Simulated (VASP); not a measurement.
Input of a VASP 6.6.1 run:

The input INCAR:

```
SYSTEM = HfN
  ALGO = Normal
  DIPOL = 0.5 0.5 0.500
  EDIFF = 1E-6
  ENCUT = 520
  IDIPOL = 3
  ISIF = 2
  ISMEAR = -1
  LASPH = .True.
  LCHARG = .False.
  LDIPOL = .True.
  LREAL = .False.
  LWAVE = .False.
  NBANDS = 32
  NELM = 100
  PREC = Accurate
  SIGMA = 0.08
```

KPOINTS

```
k-points
0
Gamma
  13 13 1
  0 0 0
```

The input POSCAR:

```
HfN
1.0
    3.1594338975      0.0000000000      0.0000000000
    0.0000000000      3.1594338975      0.0000000000
    0.0000000000      0.0000000000     20.4681000000
Hf N
3 3
Direct
    0.2500000000      0.2500000000      0.3967978346
    0.7500000000      0.7500000000      0.4999999967
    0.2500000000      0.2500000000      0.6032021721
    0.7500000000      0.7500000000      0.3870498990
    0.2500000000      0.2500000000      0.5000000025
    0.7500000000      0.7500000000      0.6129500951
```

Potentials or basis: VASP PAW LDA potentials, release 64 (Hf_pv, N).

Run with:

```bash
$ cat potpaw_LDA.64/Hf_pv/POTCAR potpaw_LDA.64/N/POTCAR > POTCAR
$ mpirun -np 1 vasp_std > vasp.out
```

What does it give for the largest force?

0.047 eV/Å.

Predict the band gap on the k mesh.

zero (an odd number of electrons rules out a gap without spin polarisation).

Forces in eV/Å, atoms in the order of the input:
```
Hf   0.000  0.000  0.024
Hf   0.000  0.000  0.000
Hf   0.000  0.000 -0.024
N    0.000  0.000  0.047
N    0.000  0.000  0.000
N    0.000  0.000 -0.047
```

Caveat: spin-orbit coupling is left out, which moves the levels of the heavy elements.

Timing: the LDA single point behind this (6 atoms in its input) needed 3.6 min of wall time on one MPI rank of Intel Xeon Platinum 8488C (Sapphire Rapids). The host was shared, so the time is rough.
